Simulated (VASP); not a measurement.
Write the native input for VASP 6.6.1 that does the following.

```yaml
Task: single point
Functional: PBE
Potentials_or_basis: VASP PAW PBE potentials, release 64 (Tm_3, I), 4f in core
Cutoff: 500 eV
k_mesh: 3 × 3 × 3
Occupations: gaussian, width 0.2 eV
Spin: no spin polarisation
Dipole_correction: no
Further_INCAR_settings: ALGO = Normal; EDIFF = 1e-06; NBANDS = 26
```

The structure of TmI4 lies in POSCAR:

```
TmI4
1.0
    5.5503279365      0.0000000027      0.0000000000
   -2.7751639706      4.8067249910      0.0000000000
    0.0000000000      0.0000000000      8.0919287236
Tm I
1 4
Direct
    0.0000000000      0.0000000000      0.0000000000
    0.3333333333      0.6666666667      0.2211926695
    0.6666666667      0.3333333333      0.2211926695
    0.6666666667      0.3333333333      0.7788073305
    0.3333333333      0.6666666667      0.7788073305
```

The cell was generated, and may not be a known phase.

One way to write it, as run:

INCAR

```
  ALGO = Normal
  EDIFF = 1E-6
  ENCUT = 500
  GGA = PE
  GGA_COMPAT = F
  ISIF = 2
  ISMEAR = 0
  LASPH = T
  LCHARG = F
  LMAXMIX = 6
  LREAL = F
  LWAVE = F
  NBANDS = 26
  NELM = 200
  PREC = Accurate
  SIGMA = 0.2
```

KPOINTS

```
k-points
0
Gamma
  3 3 3
```

Potentials or basis: VASP PAW PBE potentials, release 64 (Tm_3, I), 4f in core.

Command:

```sh
$ cat potpaw_PBE.64/Tm_3/POTCAR potpaw_PBE.64/I/POTCAR > POTCAR
$ mpirun -np 1 vasp_std > vasp.out
```

Results of the run:

| Quantity | Value |
| --- | --- |
| Pressure | 0.1 GPa |
| Largest force | 0.015 eV/Å |
| Band gap on the k mesh | zero (an odd number of electrons rules out a gap without spin polarisation) |

Caveat: the k points lie up to 0.44 Å⁻¹ apart, too coarse for converged energies and pressures of a metal; spin-orbit coupling is left out, which moves the levels of the heavy elements; this functional lacks dispersion, which binds layers or chains, so the pressure and a relaxed spacing across them are unreliable; the 4f electrons are frozen in the core, so they carry no moment and show no levels; an odd number of electrons without spin polarisation forces a metal; a magnetic or distorted state may lie lower; the run has no spin polarisation.

Run time: 24 s on 1 thread of AMD EPYC 9R45 96-Core Processor (Zen 5), on a shared host, peak memory 0.26 GiB.
